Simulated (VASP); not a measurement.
A run of VASP 6.6.1 is set up as follows.

Contents of INCAR:

```
SYSTEM = GaSb
PREC = Accurate
ENCUT = 500
EDIFF = 1E-6
ISMEAR = -1
SIGMA = 0.05
LREAL = .False.
LASPH = .True.
NELM = 120
ALGO = Normal
ISIF = 2
LWAVE = .False.
LCHARG = .False.
GGA = PS
NBANDS = 16
GGA_COMPAT = .False.
```

The input KPOINTS:

```
Automatic mesh
0
Gamma
  7 7 7
  0 0 0
```

POSCAR

```
GaSb
1.0
   -1.5559010000      2.6750030000      2.8933130000
    1.5559010000     -2.6750030000      2.8933130000
    1.5559010000      2.6750030000     -2.8933130000
Ga Sb
1 1
Direct
    0.0000000000      0.0000000000      0.0000000000
    0.5000000000      0.5000000000      0.0000000000
```

Potentials or basis: VASP PAW PBE potentials, release 64 (Ga_d, Sb).

Launch:

```sh
$ cat potpaw_PBE.64/Ga_d/POTCAR potpaw_PBE.64/Sb/POTCAR > POTCAR
$ mpirun -np 1 vasp_std > vasp.out
```

Task: Predict the pressure.

Result: -3.3 GPa.

Task: Estimate the band gap on the k mesh.

Result: Zero (bands 9 and 10 overlap by 4.05 eV).

Stress tensor (GPa, compression positive):
```
-2.78  0.00  0.00
 0.00 -3.32  0.00
 0.00  0.00 -3.91
```

Caveat: the cell stands under tension; the PAW data sets were made with another functional, which shifts forces and pressure a little; spin-orbit coupling is left out, which moves the levels of the heavy elements.

Cost: the PBEsol single point behind this (2 atoms in its input) took 29 s of wall time on one MPI rank of AMD EPYC 7R13 (Zen 3). The host was shared with other jobs.
